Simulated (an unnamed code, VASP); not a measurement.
## One calculation of Ca3CdF8, two programs

```
CELL_PARAMETERS angstrom
3.83949 -5.42681 0.00000
3.83949 5.42681 0.00000
0.00000 0.00000 3.83514
ATOMIC_POSITIONS crystal
Ca 0.00000 0.50000 0.00000
Ca 0.00000 0.00000 0.50000
Ca 0.50000 0.00000 0.00000
F 0.37571 0.12615 0.50000
F 0.12615 0.37571 0.50000
F 0.87463 0.12537 0.00000
F 0.62434 0.37566 0.00000
F 0.37566 0.62434 0.00000
F 0.12537 0.87463 0.00000
F 0.87385 0.62429 0.50000
F 0.62429 0.87385 0.50000
Cd 0.50000 0.50000 0.50000
```

Alike in both runs: task single point; functional PBE0; k mesh 2 × 2 × 4; no spin polarisation.

|  | VASP | unnamed code |
| --- | --- | --- |
| version | VASP 6.6.1 | unnamed code |
| potentials or method | VASP PAW PBE potentials, release 64 (Ca_sv, F, Cd) | plane waves, PAW |
| plane-wave cutoff (eV) | 520 | 420 |
| occupations | gaussian, width 0.01 eV | fixed |
| valence electrons in the cell | 98 | 106 |

The unnamed code gave:

```
gap on the k mesh at the Fermi level (eV) : 8.21
pressure (GPa)                            : 1.3
rms of the force components (eV/Å)        : 0.004
```

Which values does VASP return?

gap on the k mesh at the Fermi level (eV): 8.19; pressure (GPa): 1.7; rms of the force components (eV/Å): 0.010.

VASP's potentials hold 98 valence electrons a cell and the unnamed code's 106, so a difference there can come from the potentials and not from the codes. The unnamed code's warnings: stress exchange threshold loose, stress scf threshold loose.

The k mesh is coarse, so the values compare programs but aren't converged.

Cost of the runs:

|  | VASP | unnamed code |
| --- | --- | --- |
| wall time | not given | 36 s |
| run on | 4 cores (one MPI rank each) | 2 threads |
| processor | Intel Xeon 6975P-C (Granite Rapids) | AMD EPYC 7R13 (Zen 3) |
| GPUs | none | 1 NVIDIA H100 GPU |
| launch command | `mpirun -np 4 vasp_std > vasp.out` | not recorded |

Each run was timed once on a shared host, so it is rough. A time includes anything else that the run computed. The unnamed code was a development build. These times show the scale of the cost.
